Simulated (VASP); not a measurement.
Here is a VASP 6.6.1 calculation.

The input INCAR:

```
SYSTEM = Ta3Ag
PREC = Accurate
ENCUT = 500
EDIFF = 1E-6
ISMEAR = -1
SIGMA = 0.05
LREAL = .False.
LASPH = .True.
NELM = 120
ALGO = Normal
ISIF = 2
LWAVE = .False.
LCHARG = .True.
LELF = .True.
LVHAR = .True.
NBANDS = 30
GGA_COMPAT = .False.
```

Contents of KPOINTS:

```
Automatic mesh
0
Gamma
  6 6 6
  0 0 0
```

File POSCAR:

```
Ta3Ag
1.0
    4.0667413402      0.0000000000      0.0000000000
    0.0000000000      4.0667413402      0.0000000000
    0.0000000000      0.0000000000      4.0667413402
Ta Ag
3 1
Direct
    0.0000000000      0.0000000000      0.0000000000
    0.0000000000      0.5000000000      0.5000000000
    0.5000000000      0.0000000000      0.5000000000
    0.5000000000      0.5000000000      0.0000000000
```

Potentials or basis: VASP PAW LDA potentials, release 64 (Ta_pv, Ag).

Launch:

```console
$ cat potpaw_LDA.64/Ta_pv/POTCAR potpaw_LDA.64/Ag/POTCAR > POTCAR
$ mpirun -np 1 vasp_std > vasp.out
```

(1) What does it give for the band gap on the k mesh?

(2) What does it give for the pressure?

Results:

(1) zero (bands 22 and 23 overlap by 3.00 eV).

(2) 1.8 GPa.

Caveat: spin-orbit coupling is left out, which moves the levels of the heavy elements.

The LDA single point behind this (4 atoms in its input) took 19 s of wall time on one MPI rank of Intel Xeon 8481C. The host was shared with other jobs.
